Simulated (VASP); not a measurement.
# ZnSnP2 (I-42d) in VASP: a series of runs

ZnSnP2 is run at these levels: PBEsol; tasks: single point.

Everything below comes from runs of VASP 6.6.1. Logs are shortened: lines on timing, memory, paths and dates and some standing lists are left out, and cuts for length are marked.

## 1. The cell of the first run

The structure is tetragonal, space group I-42d (No. 122). The conventional cell has a = 5.340 Å, b = 5.340 Å, c = 11.281 Å, α = 90.00°, β = 90.00°, γ = 90.00°. Within 3.0 Å of Zn (site symmetry -4) lie 4 P at 2.28 Å. Within 3.2 Å of Sn (site symmetry -4) lie 4 P at 2.43 Å. P (site symmetry 2) has 2 Zn at 2.28 Å and 2 Sn at 2.43 Å within 3.0 Å.

## 2. Single point, PBEsol

File INCAR:

```
SYSTEM = ZnSnP2
PREC = Accurate
ENCUT = 500
EDIFF = 1E-6
ISMEAR = 0
SIGMA = 0.05
LREAL = .FALSE.
LASPH = .TRUE.
NELM = 120
ALGO = Normal
ISIF = 2
LWAVE = .FALSE.
LCHARG = .FALSE.
GGA = PS
NBANDS = 46
GGA_COMPAT = .FALSE.
```

File KPOINTS:

```
regular mesh
0
G
  8 8 8
  0 0 0
```

File POSCAR:

```
ZnSnP2
1.0
   -2.6700500000      2.6700500000      5.6407460960
    2.6700500000     -2.6700500000      5.6407460960
    2.6700500000      2.6700500000     -5.6407460960
Zn Sn P
2 2 4
Direct
    0.7500000000      0.2500000000      0.5000000000
    0.0000000000      0.0000000000      0.0000000000
    0.2500000000      0.7500000000      0.5000000000
    0.5000000000      0.5000000000      0.0000000000
    0.3750000000      0.3504879709      0.4754879709
    0.6495120291      0.1250000000      0.0245120291
    0.1004879709      0.6250000000      0.9754879709
    0.8750000000      0.8995120291      0.5245120291
```

Potentials or basis: VASP PAW PBE potentials, release 64 (Zn, Sn_d, P).

The run is started by

```console
$ cat potpaw_PBE.64/Zn/POTCAR potpaw_PBE.64/Sn_d/POTCAR potpaw_PBE.64/P/POTCAR > POTCAR
$ mpirun -np 1 vasp_std > vasp.out
```

OUTCAR:

```text
SYSTEM = ZnSnP2
   PREC = Accurate
   ENCUT = 500
   EDIFF = 1E-6
   ISMEAR = 0
   LREAL = .FALSE.
   LASPH = .TRUE.
   NELM = 120
   ISIF = 2
   GGA = PS

 ion  position               nearest neighbor table
   1  0.750  0.250  0.500-   5 2.28   6 2.28   7 2.28   8 2.28
   2  0.000  0.000  0.000-   5 2.28   6 2.28   7 2.28   8 2.28
   3  0.250  0.750  0.500-   6 2.43   5 2.43   8 2.43   7 2.43
   4  0.500  0.500  0.000-   8 2.43   6 2.43   7 2.43   5 2.43
   5  0.375  0.350  0.475-   1 2.28   2 2.28   4 2.43   3 2.43
   6  0.650  0.125  0.025-   1 2.28   2 2.28   4 2.43   3 2.43
   7  0.100  0.625  0.975-   1 2.28   2 2.28   3 2.43   4 2.43
   8  0.875  0.900  0.525-   1 2.28   2 2.28   3 2.43   4 2.43

  LATTYP: Found a body centered tetragonal cell.
 ALAT       =     5.3401000000
 C/A-ratio  =     2.1125994255

  Lattice vectors:

 A1 = (  -2.6700500000,   2.6700500000,   5.6407460960)
 A2 = (   2.6700500000,  -2.6700500000,   5.6407460960)
 A3 = (   2.6700500000,   2.6700500000,  -5.6407460960)

Analysis of symmetry for initial positions (statically):
=====================================================================
 Subroutine PRICEL returns:
 Original cell was already a primitive cell.

 Routine SETGRP: Setting up the symmetry group for a
 body centered tetragonal supercell.

 Subroutine GETGRP returns: Found  8 space group operations
 (whereof  4 operations were pure point group operations)
 out of a pool of 16 trial point group operations.

The static configuration has the point symmetry S_4 .
 The point group associated with its full space group is D_2d.

Analysis of symmetry for dynamics (positions and initial velocities):
=====================================================================
 Subroutine PRICEL returns:
 Original cell was already a primitive cell.

 Routine SETGRP: Setting up the symmetry group for a
 body centered tetragonal supercell.

 Subroutine GETGRP returns: Found  8 space group operations
 (whereof  4 operations were pure point group operations)
 out of a pool of 16 trial point group operations.

The dynamic configuration has the point symmetry S_4 .
 The point group associated with its full space group is D_2d.

 Subroutine INISYM returns: Found  8 space group operations
 (whereof  4 operations are pure point group operations),
 and found     1 'primitive' translations

----------------------------------------------------------------------------------------
[... 99 lines left out ...]
   ISPIN  =      1    spin polarized calculation?
   LNONCOLLINEAR =      F non collinear calculations
   LSORBIT =      F    spin-orbit coupling
   LASPH  =      T    aspherical Exc in radial PAW
   ENCUT  =  500.0 eV  36.75 Ry    6.06 a.u.  12.38 12.38 12.38*2*pi/ulx,y,z
   NELM   =    120;   NELMIN=  2; NELMDL= -5     # of ELM steps
   EDIFF  = 0.1E-05   stopping-criterion for ELM
   LREAL  =      F    real-space projection
[... 7 lines left out ...]
   TEBEG  =    0.0;   TEEND  =   0.0 temperature during run
   PSTRESS=    0.0 pullay stress
   NELECT =      72.0000    total number of electrons
   NUPDOWN=      -1.0000    fix difference up-down
   EMIN   =  10.00;   EMAX   =-10.00  energy-range for DOS
   EFERMI =   0.00;   METHOD = LEGACY
   ISMEAR =     0;   SIGMA  =   0.05  broadening in eV -4-tet -1-fermi 0-gaus
   EFERMI_NEDOS =   21; number of points for ismear=-14 and -15
   IALGO  =     38    algorithm
   IMIX   =      4    mixing-type and parameters
     AMIX     =   0.40;   BMIX     =  1.00
     AMIX_MAG =   1.60;   BMIX_MAG =  1.00
  volume/ion in A,a.u.               =      20.11       135.69
  Fermi-wavevector in a.u.,A,eV,Ry     =   1.252297  2.366498 21.337294  1.568247
  Thomas-Fermi vector in A             =   2.386204
   LORBIT       =      0    0 simple, 1 ext, 2 COOP (PROOUT), +10 PAW based schemes
   GGA     = PS    functional components
   LHFCALC =     F    Hartree Fock is set to
   AEXX    =    0.0000 exact exchange contribution
   IVDW    =     0    specifies the selected vdW correction
   LEPSILON=     F    determine dielectric tensor
   LRPA    =     F    only Hartree local field effects (RPA)
 non-spin polarized calculation
 Gauss-broadening in eV      SIGMA  =   0.05
  energy-cutoff  :      500.00
  volume of cell :      160.86
 maximum number of plane-waves:      4117
 NGX is ok and might be reduce to    50

 number of electron      71.9999980 magnetization

 Free energy of the ion-electron system (eV)
  ---------------------------------------------------
  ext. energy  EPLUGINS =         0.00000000
  ---------------------------------------------------
  free energy    TOTEN  =       -35.61140299 eV

  energy without entropy =      -35.61140299  energy(sigma->0) =      -35.61140299

 E-fermi :   6.2841     XC(G=0): -10.2631

 val. band max:        6.0113748376   @ k =   0.0000   0.0000   0.0000
 cond. band min:       6.8112669867   @ k =   0.5000   0.5000   0.5000
 fundamental gap:      0.7998921491
 Fermi energy:         6.2841213097

 k-point     1 :       0.0000    0.0000    0.0000
  band No.  band energies     occupation
      1     -15.8422      2.00000
      2     -15.8348      2.00000
      3     -15.8348      2.00000
      4     -15.8148      2.00000
      5     -15.7893      2.00000
      6     -15.7893      2.00000
[... 1165 lines left out ...]
     45      11.1578      0.00000
     46      11.2372      0.00000

 [... further k-points ...]
[... 5 lines left out ...]
  --------------------------------------------------------------------------------------
  -------------------------------------------------------------------------------------
  Total       10.8327438     10.8327438      7.6617540      0.0000000     -0.0000000      0.0000000
  in kB      107.8980821    107.8980821     76.3138656      0.0000000     -0.0000000      0.0000000
  external PRESSURE =      97.3700100 kB  Pullay stress =       0.0000000 kB

 VOLUME and BASIS-vectors are now :
 -----------------------------------------------------------------------------
  energy-cutoff  :      500.00
  volume of cell :      160.86
      direct lattice vectors                 reciprocal lattice vectors
    -2.670050000  2.670050000  5.640746096     0.000000000  0.187262411  0.088640756
     2.670050000 -2.670050000  5.640746096     0.187262411  0.000000000  0.088640756
     2.670050000  2.670050000 -5.640746096     0.187262411  0.187262411  0.000000000

 POSITION                                       TOTAL-FORCE (eV/Angst)
 -----------------------------------------------------------------------------------
      0.00000      2.67005      2.82037         0.000000      0.000000      0.000000
      0.00000      0.00000      0.00000         0.000000     -0.000000      0.000000
      2.67005      0.00000      2.82037         0.000000     -0.000000     -0.000000
      0.00000      0.00000      5.64075         0.000000      0.000000     -0.000000
      1.20413      1.33502      1.41019        -0.304896      0.000000     -0.000000
     -1.33502      1.46592      4.23056         0.000000      0.304896     -0.000000
      4.00507      1.20413     -1.41019         0.000000     -0.304896     -0.000000
      1.46592      1.33503      7.05093         0.304896      0.000000     -0.000000
 -----------------------------------------------------------------------------------
    total drift:                               -0.000002     -0.000002     -0.000003

  FREE ENERGIE OF THE ION-ELECTRON SYSTEM (eV)
  ---------------------------------------------------
  free  energy   TOTEN  =       -35.6114029876 eV

  energy  without entropy=      -35.6114029876  energy(sigma->0) =      -35.61140299
```

stdout:

```text
POSCAR found type information on POSCAR ZnSnP
 POSCAR found :  3 types and       8 ions
 scaLAPACK will be used
 -----------------------------------------------------------------------------
|                                                                             |
|                                                                             |
|     You enforced a specific xc type in the INCAR file but a different       |
|     I HOPE YOU KNOW WHAT YOU ARE DOING!                                     |
|                                                                             |
 -----------------------------------------------------------------------------

 LDA part: xc-table for (Slater+PW92), standard interpolation
 POSCAR, INCAR and KPOINTS ok, starting setup
 FFT: planning ... GRIDC
 FFT: planning ... GRID_SOFT
 FFT: planning ... GRID
 WAVECAR not read
 entering main loop
```

Wall time 11 min (1 thread of Intel Xeon Platinum 8559C (Emerald Rapids), shared host); peak memory 0.56 GiB.

What came out:

```
Free energy            : -35.6114 eV
Pressure               : 9.7 GPa
Largest force          : 0.305 eV/Å
Band gap on the k mesh : 0.80 eV (least direct gap 1.18 eV)
```

Forces on the atoms (eV/Å):
```
Zn   0.000  0.000  0.000
Zn   0.000  0.000  0.000
Sn   0.000  0.000  0.000
Sn   0.000  0.000  0.000
P   -0.305  0.000  0.000
P    0.000  0.305  0.000
P    0.000 -0.305  0.000
P    0.305  0.000  0.000
```

Stress tensor (GPa, compression positive):
```
10.79  0.00  0.00
 0.00 10.79  0.00
 0.00  0.00  7.63
```

Levels at points of the mesh, in eV from the valence-band top:
| k point | band 34 | band 35 | band 36 | band 37 | band 38 | band 39 |
| --- | --- | --- | --- | --- | --- | --- |
| (0.00, 0.00, 0.00) | -0.34 | 0.00 | 0.00 | 1.18 | 1.23 | 1.61 |
| (0.50, 0.00, 0.00) | -2.53 | -1.87 | -1.37 | 2.38 | 2.56 | 2.69 |
| (0.50, 0.50, 0.00) | -1.17 | -1.04 | -1.04 | 1.14 | 1.14 | 3.09 |
| (0.50, 0.50, 0.50) | -1.91 | -1.66 | -1.66 | 0.80 | 0.80 | 1.07 |

Caveat: the cell stands under pressure; semilocal functionals underestimate gaps, and a narrow one can read as zero; the PAW data sets were made with another functional, which shifts forces and pressure a little; spin-orbit coupling is left out, which moves the levels of the heavy elements. A k mesh can miss the band edges.

## 3. Single point, PBEsol

File INCAR:

```
ALGO = Normal
EDIFF = 1E-6
ENCUT = 500
GGA = PS
GGA_COMPAT = False
ISIF = 2
ISMEAR = 0
LASPH = True
LCHARG = False
LREAL = False
LWAVE = False
NBANDS = 46
NELM = 120
PREC = Accurate
SIGMA = 0.05
```

File KPOINTS:

```
k-points
0
Gamma
  8 8 8
```

POSCAR, as its differences from that of step 2:

```diff
@@ -2,5 +2,5 @@
 1.0
-   -2.6700500000      2.6700500000      5.6407460960
-    2.6700500000     -2.6700500000      5.6407460960
-    2.6700500000      2.6700500000     -5.6407460960
+   -2.7403000000      2.7403000000      5.3587000000
+    2.7403000000     -2.7403000000      5.3587000000
+    2.7403000000      2.7403000000     -5.3587000000
 Zn Sn P
```

Potentials or basis: VASP PAW PBE potentials, release 64 (Zn, Sn_d, P).

The run is started by

```console
$ cat potpaw_PBE.64/Zn/POTCAR potpaw_PBE.64/Sn_d/POTCAR potpaw_PBE.64/P/POTCAR > POTCAR
$ mpirun -np 1 vasp_std > vasp.out
```

OUTCAR:

```text
EDIFF = 1E-6
   ENCUT = 500
   GGA = PS
   ISIF = 2
   ISMEAR = 0
   LASPH = True
   LREAL = False
   NELM = 120
   PREC = Accurate

 ion  position               nearest neighbor table
   1  0.750  0.250  0.500-   6 2.28   7 2.28   8 2.28   5 2.28
   2  0.000  0.000  0.000-   8 2.28   6 2.28   5 2.28   7 2.28
   3  0.250  0.750  0.500-   6 2.44   5 2.44   8 2.44   7 2.44
   4  0.500  0.500  0.000-   8 2.44   6 2.44   7 2.44   5 2.44
   5  0.375  0.350  0.475-   2 2.28   1 2.28   4 2.44   3 2.44
   6  0.650  0.125  0.025-   1 2.28   2 2.28   4 2.44   3 2.44
   7  0.100  0.625  0.975-   1 2.28   2 2.28   3 2.44   4 2.44
   8  0.875  0.900  0.525-   2 2.28   1 2.28   3 2.44   4 2.44

  LATTYP: Found a body centered tetragonal cell.
 ALAT       =     5.4806000000
 C/A-ratio  =     1.9555158194

  Lattice vectors:

 A1 = (  -2.7403000000,   2.7403000000,   5.3587000000)
 A2 = (   2.7403000000,  -2.7403000000,   5.3587000000)
 A3 = (   2.7403000000,   2.7403000000,  -5.3587000000)

Analysis of symmetry for initial positions (statically):
=====================================================================
 Subroutine PRICEL returns:
 Original cell was already a primitive cell.

 Routine SETGRP: Setting up the symmetry group for a
 body centered tetragonal supercell.

 Subroutine GETGRP returns: Found  8 space group operations
 (whereof  4 operations were pure point group operations)
 out of a pool of 16 trial point group operations.

The static configuration has the point symmetry S_4 .
 The point group associated with its full space group is D_2d.

Analysis of symmetry for dynamics (positions and initial velocities):
=====================================================================
 Subroutine PRICEL returns:
 Original cell was already a primitive cell.

 Routine SETGRP: Setting up the symmetry group for a
 body centered tetragonal supercell.

[... 135 lines left out ...]
   IMIX   =      4    mixing-type and parameters
     AMIX     =   0.40;   BMIX     =  1.00
     AMIX_MAG =   1.60;   BMIX_MAG =  1.00
  volume/ion in A,a.u.               =      20.12       135.78
  Fermi-wavevector in a.u.,A,eV,Ry     =   1.252027  2.365988 21.328115  1.567572
  Thomas-Fermi vector in A             =   2.385947
   LORBIT       =      0    0 simple, 1 ext, 2 COOP (PROOUT), +10 PAW based schemes
   GGA     = PS    functional components
   LHFCALC =     F    Hartree Fock is set to
   AEXX    =    0.0000 exact exchange contribution
   IVDW    =     0    specifies the selected vdW correction
   LEPSILON=     F    determine dielectric tensor
   LRPA    =     F    only Hartree local field effects (RPA)
 non-spin polarized calculation
 Gauss-broadening in eV      SIGMA  =   0.05
  energy-cutoff  :      500.00
  volume of cell :      160.96
 maximum number of plane-waves:      4114
   NGX = 25   NGY = 25   NGZ = 25

 number of electron      71.9999987 magnetization

 Free energy of the ion-electron system (eV)
  ---------------------------------------------------
  ext. energy  EPLUGINS =         0.00000000
  ---------------------------------------------------
  free energy    TOTEN  =       -35.66113324 eV

  energy without entropy =      -35.66113324  energy(sigma->0) =      -35.66113324

 E-fermi :   6.2448     XC(G=0): -10.2584

 val. band max:        5.9730679472   @ k =   0.0000   0.0000   0.0000
 cond. band min:       6.7967496989   @ k =  -0.1250  -0.1250   0.1250
 fundamental gap:      0.8236817516
 Fermi energy:         6.2448087316

 k-point     1 :       0.0000    0.0000    0.0000
  band No.  band energies     occupation
      1     -15.8400      2.00000
      2     -15.8400      2.00000
      3     -15.8373      2.00000
      4     -15.8044      2.00000
      5     -15.7912      2.00000
      6     -15.7912      2.00000
[... 1165 lines left out ...]
     45      11.3002      0.00000
     46      11.4239      0.00000

 [... further k-points ...]
[... 5 lines left out ...]
  --------------------------------------------------------------------------------------
  -------------------------------------------------------------------------------------
  Total        9.3157792      9.3157792     10.5483356      0.0000000     -0.0000000      0.0000000
  in kB       92.7286871     92.7286871    104.9974775      0.0000000     -0.0000000      0.0000000
  external PRESSURE =      96.8182839 kB  Pullay stress =       0.0000000 kB

 VOLUME and BASIS-vectors are now :
 -----------------------------------------------------------------------------
  energy-cutoff  :      500.00
  volume of cell :      160.96
      direct lattice vectors                 reciprocal lattice vectors
    -2.740300000  2.740300000  5.358700000     0.000000000  0.182461774  0.093306212
     2.740300000 -2.740300000  5.358700000     0.182461774  0.000000000  0.093306212
     2.740300000  2.740300000 -5.358700000     0.182461774  0.182461774  0.000000000

 POSITION                                       TOTAL-FORCE (eV/Angst)
 -----------------------------------------------------------------------------------
     -0.00000      2.74030      2.67935        -0.000000      0.000000      0.000000
      0.00000      0.00000      0.00000        -0.000000      0.000000      0.000000
      2.74030     -0.00000      2.67935         0.000000      0.000000     -0.000000
      0.00000      0.00000      5.35870         0.000000      0.000000      0.000000
      1.23581      1.37015      1.33968        -0.188387      0.000000     -0.000000
     -1.37015      1.50449      4.01903         0.000000      0.188387     -0.000000
      4.11045      1.23581     -1.33968        -0.000000     -0.188387     -0.000000
      1.50449      1.37015      6.69838         0.188387      0.000000     -0.000000
 -----------------------------------------------------------------------------------
    total drift:                                0.000003      0.000003      0.000003

  FREE ENERGIE OF THE ION-ELECTRON SYSTEM (eV)
  ---------------------------------------------------
  free  energy   TOTEN  =       -35.6611332439 eV

  energy  without entropy=      -35.6611332439  energy(sigma->0) =      -35.66113324
```

OSZICAR:

```text
N       E                     dE             d eps       ncg     rms          rms(c)
DAV:   1     0.672590695227E+03    0.67259E+03   -0.32474E+04  5576   0.201E+03
DAV:   2     0.678663552025E+02   -0.60472E+03   -0.58552E+03  5434   0.537E+02
DAV:   3    -0.316201778791E+02   -0.99487E+02   -0.97056E+02  5904   0.185E+02
DAV:   4    -0.372789433057E+02   -0.56588E+01   -0.56249E+01  6668   0.452E+01
DAV:   5    -0.374152175965E+02   -0.13627E+00   -0.13618E+00  6634   0.759E+00    0.122E+01
DAV:   6    -0.357452991965E+02    0.16699E+01   -0.42609E+00  7234   0.418E+01    0.825E+00
DAV:   7    -0.356866856761E+02    0.58614E-01   -0.33035E+00  6660   0.111E+01    0.375E+00
DAV:   8    -0.356685325403E+02    0.18153E-01   -0.14436E-01  6322   0.246E+00    0.180E+00
DAV:   9    -0.356612693967E+02    0.72631E-02   -0.42297E-02  7268   0.107E+00    0.266E-01
DAV:  10    -0.356609870330E+02    0.28236E-03   -0.48887E-03  6874   0.701E-01    0.109E-01
DAV:  11    -0.356610852990E+02   -0.98266E-04   -0.36040E-04  7300   0.174E-01    0.711E-02
DAV:  12    -0.356611316901E+02   -0.46391E-04   -0.10090E-04  5584   0.520E-02    0.177E-02
DAV:  13    -0.356611323173E+02   -0.62728E-06   -0.12814E-05  6280   0.186E-02    0.567E-03
DAV:  14    -0.356611332439E+02   -0.92659E-06   -0.40683E-06  5604   0.235E-02
   1 F= -.35661133E+02 E0= -.35661133E+02  d E =-.818979E-17
```

It took 8.3 min on 1 thread of Intel Xeon Platinum 8559C (Emerald Rapids), shared host; peak memory 0.55 GiB.

What came out:

```yaml
Free_energy: -35.6611 eV
Pressure: 9.7 GPa
Largest_force: 0.188 eV/Å
Band_gap_on_the_k_mesh: 0.82 eV (least direct gap 0.83 eV)
```

Forces in eV/Å, atoms in the order of the input:
```
Zn   0.000  0.000  0.000
Zn   0.000  0.000  0.000
Sn   0.000  0.000  0.000
Sn   0.000  0.000  0.000
P   -0.188  0.000  0.000
P    0.000  0.188  0.000
P    0.000 -0.188  0.000
P    0.188  0.000  0.000
```

Caveat: the cell stands under pressure; the PAW data sets were made with another functional, which shifts forces and pressure a little; spin-orbit coupling is left out, which moves the levels of the heavy elements. A k mesh can miss the band edges.
